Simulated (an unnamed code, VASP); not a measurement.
**AlFe in VASP and in the unnamed code**

```
CELL_PARAMETERS angstrom
3.01051 0.00000 0.00000
0.00000 3.01051 0.00000
0.00000 0.00000 2.74408
ATOMIC_POSITIONS crystal
Al 0.00000 0.00000 0.00000
Fe 0.50000 0.50000 0.50000
```

Alike in both runs: task single point; functional PBEsol; k mesh 18 × 18 × 18; occupations gaussian, width 0.15 eV; collinear spin.

|  | VASP | unnamed code |
| --- | --- | --- |
| version | VASP 6.6.1 | unnamed code |
| potentials or method | VASP PAW PBE potentials, release 64 (Al, Fe) | scalar-relativistic, plane waves, PAW |
| plane-wave cutoff (eV) | 520 | 520 |
| valence electrons in the cell | 11 | 19 |

|  | VASP | unnamed code | unnamed code less VASP |
| --- | --- | --- | --- |
| gap on the k mesh at the Fermi level (eV) | none | none | - |
| pressure (GPa) | -11.1 | -11.3 | -0.17 |
| traceless stress, the component that is largest in VASP (GPa) | 5.90 | 5.78 | -0.115 |
| net moment per atom (μB) | 0.39 | 0.40 | +0.001 |
| size of the moment on the site where the two differ most (μB) | 0.03 | 0.03 | +0.009 |

VASP's potentials were made for PBE, not for PBEsol. Site moments also hang on the region over which each program counts them. A gap of «none» marks a metal or a gap that the smearing closes. With one functional, cell and mesh, what is left measures potentials, basis and numerics. VASP's potentials hold 11 valence electrons a cell and the unnamed code's 19, so a difference there can come from the potentials and not from the codes.

Run times:

|  | VASP | unnamed code |
| --- | --- | --- |
| wall time | not given | 33 s |
| run on | 1 core | 1 thread |
| processor | Intel Xeon 8259CL | Arm Neoverse V2 |
| launch command | `mpirun -np 1 vasp_std > vasp.out` | `dft run input.yaml --threads 1 --pin off --max-ram 2048MiB --backend cpu --events-out ev --progress --plain --runs-dir out` |

Each run was timed once on a host shared with other jobs, which can slow it. A time includes anything else that the run computed. The unnamed code was a development build. These times show the scale of the cost.
